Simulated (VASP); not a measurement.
# YZr2 in VASP: notebook

The runs below take YZr2 through single point, relaxation of cell and atoms, with PBE+D3(BJ).

All numbers are computed with VASP 6.6.1; they aren't measurements. Logs are shortened: lines on timing, memory, paths and dates and some standing lists are left out, and cuts for length are marked.

### Step 1. The cell of the first run

The typed cell holds 3 atoms: a = 4.325 Å, b = 4.325 Å, c = 4.325 Å, α = 77.01°, β = 77.01°, γ = 77.01°.

### Step 2. Single point, PBE+D3(BJ)

Input file INCAR:

```
SYSTEM = YZr2
PREC = Accurate
ENCUT = 520
EDIFF = 1E-7
ISMEAR = 0
SIGMA = 0.1
LREAL = .False.
LASPH = .True.
NELM = 100
ALGO = Fast
ISIF = 2
LWAVE = .False.
LCHARG = .False.
GGA = PE
IVDW = 12
NBANDS = 24
```

Input file KPOINTS:

```
Automatic mesh
0
Gamma
  3 3 3
  0 0 0
```

Input file POSCAR:

```
YZr2
1.0
    2.6924334530      1.5544771789      3.0063987149
   -2.6924334530      1.5544771789      3.0063987149
    0.0000000000     -3.1089543578      3.0063987149
Y Zr
1 2
Direct
    0.0296626286      0.0296626286      0.0296626286
    0.6905235572      0.6905235572      0.6905235572
    0.3691565242      0.3691565242      0.3691565242
```

Potentials or basis: VASP PAW PBE potentials, release 64 (Y_sv, Zr_sv).

Started as:

```bash
> cat potpaw_PBE.64/Y_sv/POTCAR potpaw_PBE.64/Zr_sv/POTCAR > POTCAR
> mpirun -np 1 vasp_std > vasp.out
```

OUTCAR:

```text
SYSTEM = YZr2
   PREC = Accurate
   ENCUT = 520
   EDIFF = 1E-7
   ISMEAR = 0
   LREAL = .False.
   LASPH = .True.
   NELM = 100
   ISIF = 2
   GGA = PE
   IVDW = 12
 IVDW          = 12

 ion  position               nearest neighbor table
   1  0.030  0.030  0.030-   2 3.06   3 3.06   2 3.11   2 3.11   2 3.11   3 3.11   3 3.11   3 3.11

   2  0.691  0.691  0.691-   3 2.90   1 3.06   1 3.11   1 3.11   1 3.11   3 3.11   3 3.11   3 3.11

   3  0.369  0.369  0.369-   2 2.90   1 3.06   1 3.11   1 3.11   1 3.11   2 3.11   2 3.11   2 3.11

  LATTYP: Found a trigonal (rhomboedric) cell.
 ALAT       =     4.3248156529
 COS(alpha) =     0.2248517852

  Lattice vectors:

 A1 = (   2.6924334530,   1.5544771789,   3.0063987149)
 A2 = (  -2.6924334530,   1.5544771789,   3.0063987149)
 A3 = (   0.0000000000,  -3.1089543578,   3.0063987149)

Analysis of symmetry for initial positions (statically):
=====================================================================
 Subroutine PRICEL returns:
 Original cell was already a primitive cell.

 Routine SETGRP: Setting up the symmetry group for a
 trigonal (rhombohedral) supercell.

 Subroutine GETGRP returns: Found  6 space group operations
 (whereof  6 operations were pure point group operations)
 out of a pool of 12 trial point group operations.

The static configuration has the point symmetry C_3v.

Analysis of symmetry for dynamics (positions and initial velocities):
=====================================================================
 Subroutine PRICEL returns:
 Original cell was already a primitive cell.

 Routine SETGRP: Setting up the symmetry group for a
 trigonal (rhombohedral) supercell.

 Subroutine GETGRP returns: Found  6 space group operations
 (whereof  6 operations were pure point group operations)
 out of a pool of 12 trial point group operations.

The dynamic configuration has the point symmetry C_3v.

 Subroutine INISYM returns: Found  6 space group operations
 (whereof  6 operations are pure point group operations),
 and found     1 'primitive' translations

----------------------------------------------------------------------------------------

                                     Primitive cell

  volume of cell :      75.4966

  direct lattice vectors                    reciprocal lattice vectors
     2.692433453  1.554477179  3.006398715     0.185705611  0.107217185  0.110874626
    -2.692433453  1.554477179  3.006398715    -0.185705611  0.107217185  0.110874626
     0.000000000 -3.108954358  3.006398715     0.000000000 -0.214434369  0.110874626

  length of vectors
     4.324815653  4.324815653  4.324815653     0.241402737  0.241402737  0.241402737

  position of ions in fractional coordinates (direct lattice)
     0.029662629  0.029662629  0.029662629
     0.690523557  0.690523557  0.690523557
     0.369156524  0.369156524  0.369156524

  ion indices of the primitive-cell ions
   primitive index   ion index
                 1           1
                 2           2
                 3           3

----------------------------------------------------------------------------------------

 KPOINTS: Automatic mesh

Automatic generation of k-mesh.
 Grid dimensions read from file:
 generate k-points for:    3    3    3

 Generating k-lattice:

  Cartesian coordinates                     Fractional coordinates (reciprocal lattice)
     0.061901870  0.035739062  0.036958209     0.333333333  0.000000000  0.000000000
    -0.061901870  0.035739062  0.036958209     0.000000000  0.333333333  0.000000000
     0.000000000 -0.071478123  0.036958209     0.000000000  0.000000000  0.333333333

  Length of vectors
     0.080467579  0.080467579  0.080467579

  Shift w.r.t. Gamma in fractional coordinates (k-lattice)
     0.000000000  0.000000000  0.000000000

 Subroutine IBZKPT returns following result:
 ===========================================

 Found      6 irreducible k-points:

 Following reciprocal coordinates:
            Coordinates               Weight
  0.000000  0.000000  0.000000      1.000000
  0.333333 -0.000000  0.000000      6.000000
  0.333333  0.333333  0.000000      6.000000
 -0.333333  0.333333  0.000000      6.000000
  0.333333  0.333333  0.333333      2.000000
 -0.333333  0.333333  0.333333      6.000000
   k-points           NKPTS =      6   k-points in BZ     NKDIM =      6   number of bands    NBANDS=     24
   number of dos      NEDOS =    301   number of ions     NIONS =      3
   total plane-waves  NPLWV =  32768
   dimension x,y,z NGX =    32 NGY =   32 NGZ =   32
   dimension x,y,z NGXF=    64 NGYF=   64 NGZF=   64
   ions per type =               1   2
   NGX,Y,Z   is equivalent  to a cutoff of  12.30, 12.30, 12.30 a.u.
   NGXF,Y,Z  is equivalent  to a cutoff of  24.60, 24.60, 24.60 a.u.
 SYSTEM =  YZr2
   PREC   = accura    normal or accurate (medium, high low for compatibility)
   ISTART =      0    job   : 0-new  1-cont  2-samecut
   ICHARG =      2    charge: 1-file 2-atom 10-const
   ISPIN  =      1    spin polarized calculation?
   LNONCOLLINEAR =      F non collinear calculations
   LSORBIT =      F    spin-orbit coupling
   LASPH  =      T    aspherical Exc in radial PAW
   ENCUT  =  520.0 eV  38.22 Ry    6.18 a.u.   8.04  8.04  8.04*2*pi/ulx,y,z
   NELM   =    100;   NELMIN=  2; NELMDL= -5     # of ELM steps
   EDIFF  = 0.1E-06   stopping-criterion for ELM
   LREAL  =      F    real-space projection
   EDIFFG = 0.1E-05   stopping-criterion for IOM
   NSW    =      0    number of steps for IOM
   IBRION =     -1    ionic relax: 0-MD 1-quasi-New 2-CG
   NFREE  =      0    steps in history (QN), initial steepest desc. (CG)
   ISIF   =      2    stress and relaxation
   ISYM   =      2    0-nonsym 1-usesym 2-fastsym
   POTIM  = 0.5000    time-step for ionic-motion
   TEBEG  =    0.0;   TEEND  =   0.0 temperature during run
   PSTRESS=    0.0 pullay stress
   NELECT =      35.0000    total number of electrons
   NUPDOWN=      -1.0000    fix difference up-down
   EMIN   =  10.00;   EMAX   =-10.00  energy-range for DOS
   EFERMI =   0.00;   METHOD = LEGACY
   ISMEAR =     0;   SIGMA  =   0.10  broadening in eV -4-tet -1-fermi 0-gaus
   EFERMI_NEDOS =   21; number of points for ismear=-14 and -15
   IALGO  =     68    algorithm
   IMIX   =      4    mixing-type and parameters
     AMIX     =   0.40;   BMIX     =  1.00
     AMIX_MAG =   1.60;   BMIX_MAG =  1.00
  volume/ion in A,a.u.               =      25.17       169.83
  Fermi-wavevector in a.u.,A,eV,Ry     =   1.267035  2.394348 21.842474  1.605377
  Thomas-Fermi vector in A             =   2.400204
   LORBIT       =      0    0 simple, 1 ext, 2 COOP (PROOUT), +10 PAW based schemes
   GGA     = PE    functional components
   LHFCALC =     F    Hartree Fock is set to
   AEXX    =    0.0000 exact exchange contribution
   IVDW    =    12    specifies the selected vdW correction
   LEPSILON=     F    determine dielectric tensor
   LRPA    =     F    only Hartree local field effects (RPA)
 non-spin polarized calculation
 RMM-DIIS sequential band-by-band and
 Gauss-broadening in eV      SIGMA  =   0.10
  energy-cutoff  :      520.00
  volume of cell :       75.50
 maximum number of plane-waves:      2045
   NGX = 17   NGY = 17   NGZ = 17

 number of electron      35.0000000 magnetization

 Free energy of the ion-electron system (eV)
  ---------------------------------------------------
  ext. energy  EPLUGINS =         0.00000000
  ---------------------------------------------------
  free energy    TOTEN  =       -22.06683910 eV

  energy without entropy =      -22.05516171  energy(sigma->0) =      -22.06100041

 E-fermi :   6.5898     XC(G=0): -10.6091

 val. band max:        6.5322169707   @ k =   0.3333   0.3333   0.0000
 cond. band min:       6.8241778515   @ k =   0.3333   0.3333   0.0000
 fundamental gap:      0.2919608808
 Fermi energy:         6.5897727852

 k-point     1 :       0.0000    0.0000    0.0000
  band No.  band energies     occupation
      1     -41.9421      2.00000
      2     -41.7687      2.00000
      3     -35.3493      2.00000
      4     -20.1971      2.00000
      5     -20.1038      2.00000
      6     -20.1038      2.00000
      7     -19.7558      2.00000
      8     -19.7558      2.00000
      9     -19.7253      2.00000
     10     -15.4232      2.00000
     11     -15.3887      2.00000
     12     -15.3887      2.00000
     13       1.6733      2.00000
     14       5.3229      2.00000
     15       5.7269      2.00000
     16       5.7269      2.00000
     17       5.9245      2.00000
     18       5.9245      2.00000
     19       8.0298      0.00000
     20       8.0298      0.00000
     21       8.0801      0.00000
     22       8.0801      0.00000
     23       9.0312      0.00000
     24       9.0312      0.00000

 k-point     2 :       0.3333   -0.0000    0.0000
  band No.  band energies     occupation
      1     -41.9171      2.00000
      2     -41.7922      2.00000
      3     -35.3505      2.00000
      4     -20.2355      2.00000
      5     -20.1446      2.00000
      6     -20.0930      2.00000
      7     -19.7707      2.00000
      8     -19.7110      2.00000
      9     -19.7018      2.00000
     10     -15.4508      2.00000
     11     -15.4121      2.00000
     12     -15.3786      2.00000
     13       2.9965      2.00000
     14       4.3632      2.00000
     15       5.2399      2.00000
     16       5.9134      2.00000
     17       6.0932      2.00000
     18       6.2839      1.99998
     19       7.2272      0.00000
     20       7.6602      0.00000
     21       8.0996      0.00000
     22       8.8392      0.00000
     23       9.4649      0.00000
     24       9.4853      0.00000

 k-point     3 :       0.3333    0.3333    0.0000
  band No.  band energies     occupation
      1     -41.8997      2.00000
      2     -41.8082      2.00000
      3     -35.3499      2.00000
      4     -20.2673      2.00000
      5     -20.2298      2.00000
      6     -20.0370      2.00000
      7     -19.8120      2.00000
      8     -19.6887      2.00000
      9     -19.6590      2.00000
     10     -15.4539      2.00000
     11     -15.4095      2.00000
     12     -15.3897      2.00000
     13       3.6535      2.00000
     14       4.7060      2.00000
     15       4.7643      2.00000
     16       6.5322      1.58433
     17       6.8242      0.00092
     18       6.9302      0.00000
     19       7.1950      0.00000
     20       7.3195      0.00000
     21       7.7752      0.00000
     22       7.9402      0.00000
     23       9.4910      0.00000
     24       9.9476      0.00000

 k-point     4 :      -0.3333    0.3333    0.0000
  band No.  band energies     occupation
      1     -41.8897      2.00000
      2     -41.8182      2.00000
      3     -35.3508      2.00000
      4     -20.2621      2.00000
      5     -20.2012      2.00000
      6     -19.9464      2.00000
      7     -19.9437      2.00000
      8     -19.6988      2.00000
      9     -19.6414      2.00000
     10     -15.4463      2.00000
     11     -15.4085      2.00000
     12     -15.3934      2.00000
     13       3.9411      2.00000
     14       4.7399      2.00000
     15       4.7939      2.00000
     16       5.7448      2.00000
     17       5.7764      2.00000
     18       5.8870      2.00000
     19       7.4104      0.00000
     20       9.0416      0.00000
     21       9.0699      0.00000
     22       9.5260      0.00000
     23       9.5764      0.00000
     24       9.8557      0.00000

 k-point     5 :       0.3333    0.3333    0.3333
  band No.  band energies     occupation
      1     -41.8973      2.00000
      2     -41.8094      2.00000
      3     -35.3474      2.00000
      4     -20.2989      2.00000
      5     -20.1658      2.00000
      6     -20.1658      2.00000
      7     -19.7203      2.00000
      8     -19.7203      2.00000
      9     -19.6827      2.00000
     10     -15.4460      2.00000
     11     -15.3993      2.00000
     12     -15.3993      2.00000
     13       3.6055      2.00000
     14       5.8365      2.00000
     15       5.8365      2.00000
     16       6.2687      1.99999
     17       6.4821      1.87215
     18       6.4821      1.87215
     19       6.9337      0.00000
     20       8.1523      0.00000
     21       8.1523      0.00000
     22       8.8839      0.00000
     23       8.8839      0.00000
     24       9.9355      0.00000

 k-point     6 :      -0.3333    0.3333    0.3333
  band No.  band energies     occupation
      1     -41.8713      2.00000
      2     -41.8353      2.00000
      3     -35.3492      2.00000
      4     -20.3180      2.00000
      5     -20.2129      2.00000
      6     -20.1154      2.00000
      7     -19.7530      2.00000
      8     -19.6728      2.00000
      9     -19.6588      2.00000
     10     -15.4513      2.00000
     11     -15.4243      2.00000
     12     -15.3898      2.00000
     13       5.0787      2.00000
     14       5.1136      2.00000
     15       5.2877      2.00000
     16       5.8218      2.00000
     17       6.1068      2.00000
     18       6.1233      2.00000
     19       6.9473      0.00000
     20       7.9122      0.00000
     21       8.1766      0.00000
     22       9.2382      0.00000
     23       9.2544      0.00000
     24       9.6456      0.00000

------------------------ aborting loop because EDIFF is reached ----------------------------------------

 Edisp (eV)   -1.41923

 E8    (eV) :    -0.7361

  FORCE on cell =-STRESS in cart. coord.  units (eV):
  Direction    XX          YY          ZZ          XY          YZ          ZX
  --------------------------------------------------------------------------------------
  -------------------------------------------------------------------------------------
  Total      -0.07300    -0.07300     0.00748     0.00000    -0.00000     0.00000
  in kB      -1.54921    -1.54921     0.15867     0.00000    -0.00000     0.00000
  external pressure =       -0.98 kB  Pullay stress =        0.00 kB

 VOLUME and BASIS-vectors are now :
 -----------------------------------------------------------------------------
  energy-cutoff  :      520.00
  volume of cell :       75.50
      direct lattice vectors                 reciprocal lattice vectors
     2.692433453  1.554477179  3.006398715     0.185705611  0.107217185  0.110874626
    -2.692433453  1.554477179  3.006398715    -0.185705611  0.107217185  0.110874626
     0.000000000 -3.108954358  3.006398715     0.000000000 -0.214434369  0.110874626

 POSITION                                       TOTAL-FORCE (eV/Angst)
 -----------------------------------------------------------------------------------
      0.00000      0.00000      0.26753         0.000000      0.000000      0.008645
      0.00000      0.00000      6.22797         0.000000     -0.000000     -0.006360
      0.00000      0.00000      3.32950         0.000000     -0.000000     -0.002286
 -----------------------------------------------------------------------------------
    total drift:                                0.000000      0.000000     -0.000028

  FREE ENERGIE OF THE ION-ELECTRON SYSTEM (eV)
  ---------------------------------------------------
  free  energy   TOTEN  =       -23.4860677610 eV

  energy  without entropy=      -23.4743903687  energy(sigma->0) =      -23.48022906
```

Wall time 15 s (1 thread of Intel Xeon 6975P-C (Granite Rapids), shared host); peak memory 0.19 GiB.

Results:

```yaml
Free_energy: -23.4861 eV
Pressure: -0.1 GPa
Largest_force: 0.009 eV/Å
Band_gap_on_the_k_mesh: zero (an odd number of electrons rules out a gap without spin polarisation)
Dispersion_energy_per_atom: -0.473 eV
```

Forces on the atoms (eV/Å):
```
Y    0.000  0.000  0.009
Zr   0.000  0.000 -0.006
Zr   0.000  0.000 -0.002
```

Stress tensor (GPa, compression positive):
```
-0.15  0.00  0.00
 0.00 -0.15  0.00
 0.00  0.00  0.02
```

Levels at points of the mesh, in eV from the Fermi level:
```csv
k point,band 14,band 15,band 16,band 17,band 18,band 19,band 20,band 21,band 22,band 23
"(0.00, 0.00, 0.00)",-1.27,-0.86,-0.86,-0.67,-0.67,1.44,1.44,1.49,1.49,2.44
```

Caveat: the k points lie up to 0.51 Å⁻¹ apart, too coarse for converged energies and pressures of a metal.

### Step 3. Single point, PBE+D3(BJ)

This run uses another cell than the first one, of 24.90 Å³/atom.

Input file INCAR:

```
  ALGO = Normal
  EDIFF = 1E-6
  ENCUT = 520
  GGA = PE
  ISIF = 2
  ISMEAR = 0
  IVDW = 12
  LASPH = True
  LCHARG = True
  LELF = True
  LREAL = False
  LVHAR = True
  LWAVE = False
  NBANDS = 24
  NELM = 60
  PREC = Accurate
  SIGMA = 0.1
```

Input file KPOINTS:

```
k-points
0
Gamma
  6 6 6
```

Input file POSCAR:

```
YZr2
1.0
    2.6808915150      1.5478134379      3.0001785453
   -2.6808915150      1.5478134379      3.0001785453
    0.0000000000     -3.0956268757      3.0001785453
Y Zr
1 2
Direct
    0.0000000000      0.0000000000      0.0000000000
    0.6617050384      0.6617050384      0.6617050384
    0.3382949616      0.3382949616      0.3382949616
```

Potentials or basis: VASP PAW PBE potentials, release 64 (Y_sv, Zr_sv).

Started as:

```bash
> cat potpaw_PBE.64/Y_sv/POTCAR potpaw_PBE.64/Zr_sv/POTCAR > POTCAR
> mpirun -np 1 vasp_std > vasp.out
```

Wall time 17 s (1 thread of Intel Xeon 6975P-C (Granite Rapids), shared host); peak memory 0.23 GiB.

It converged, with:

* Free energy: -23.3917 eV
* Pressure: 0.0 GPa
* Largest force: 0.016 eV/Å
* Band gap on the k mesh: zero (an odd number of electrons rules out a gap without spin polarisation)
* Dispersion energy per atom: -0.478 eV

Forces in eV/Å, atoms in the order of the input:
```
Y    0.000  0.000  0.000
Zr   0.000  0.000  0.016
Zr   0.000  0.000 -0.016
```

Levels at points of the mesh, in eV from the Fermi level:
```
           k point  band 15  band 16  band 17  band 18  band 19  band 20  band 21  band 22
(0.00, 0.00, 0.00)    -0.81    -0.81    -0.58    -0.58     1.51     1.51     1.60     1.60
(0.50, 0.00, 0.00)    -2.20    -0.97    -0.20     0.17     0.34     0.72     2.01     2.44
(0.50, 0.50, 0.00)    -1.62    -0.33     0.34     0.36     0.73     1.04     1.56     2.28
(0.50, 0.50, 0.50)    -0.19    -0.06    -0.06     0.41     0.67     1.39     2.10     2.10
```

(Continued in part 2 of 2.)
